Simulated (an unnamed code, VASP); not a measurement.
ZnS in VASP and in the unnamed code

File INCAR:

```
PREC     = Accurate       # precision mode
ENCUT    = 520            # plane-wave cutoff, eV
EDIFF    = 1E-6           # SCF threshold, eV
ISMEAR   = -1             # smearing method
SIGMA    = 0.05           # smearing width, eV
LREAL    = False          # projectors in reciprocal space
LASPH    = True           # aspherical terms in the spheres
NELM     = 60             # most SCF steps
ALGO     = Normal         # electronic algorithm
ISIF     = 2              # what is computed and relaxed
LWAVE    = False          # write WAVECAR
LCHARG   = True           # write CHGCAR
GGA      = PS             # functional
LELF     = True           # ELF
LVHAR    = True         
NBANDS   = 16             # bands
```

KPOINTS

```
regular mesh
0
Gamma
  6 6 6
```

File POSCAR:

```
ZnS
1.0
    0.0000000000      2.7020000000      2.7020000000
    2.7020000000      0.0000000000      2.7020000000
    2.7020000000      2.7020000000      0.0000000000
Zn S
1 1
Direct
    0.7500000000      0.7500000000      0.7500000000
    0.0000000000      0.0000000000      0.0000000000
```

The input input.yaml:

```yaml
crystal:
  lattice:
    - [0.0, 2.702, 2.702]
    - [2.702, 0.0, 2.702]
    - [2.702, 2.702, 0.0]
  atoms:
    - { symbol: Zn, position: [0.75, 0.75, 0.75] }
    - { symbol: S, position: [0.0, 0.0, 0.0] }
kpoints:
  mp_grid: { grid: [6, 6, 6] }
scf:
  occupations: { method: fermi_dirac, width: 0.05 }
hamiltonian:
  xc: pbesol
  pseudopotentials: { kind: all_electron, datasets: crystal }
output:
  forces: true
  stress: true
  eigenvalues: true
  elf: true
  volumetric_format: npy
```

Alike in both runs: task single point; functional PBEsol; k mesh 6 × 6 × 6; occupations fermi-dirac, width 0.05 eV; no spin polarisation.

```csv
,VASP,unnamed code
version,VASP 6.6.1,unnamed code
potentials or method,"VASP PAW PBE potentials, release 64 (Zn, S), cutoff 520 eV",all-electron PAW datasets made for the crystal
```

```csv
,VASP,unnamed code,unnamed code less VASP
gap on the k mesh at the Fermi level (eV),1.98,1.97,-0.002
least direct gap on the mesh (eV),1.98,1.97,-0.002
pressure (GPa),-1.8,-1.9,-0.18
```

VASP's potentials were made for PBE, not for PBEsol. The unnamed code ran all-electron here, and VASP with PAW potentials.

Cost of the runs:

|  | VASP | unnamed code |
| --- | --- | --- |
| wall time | not given | 2.7 s |
| run on | 1 core | 2 threads |
| processor | AMD EPYC 9R45 (Zen 5) | AMD EPYC 7R13 (Zen 3) |
| launch command | `mpirun -np 1 vasp_std > vasp.out` | `dft run input.yaml --threads 2 --pin off --max-ram 8192MiB --backend cpu --events-out ev --progress --plain --runs-dir out` |

Each run was timed once on a shared host, so it is rough. A time includes anything else that the run computed. The unnamed code was a development build.
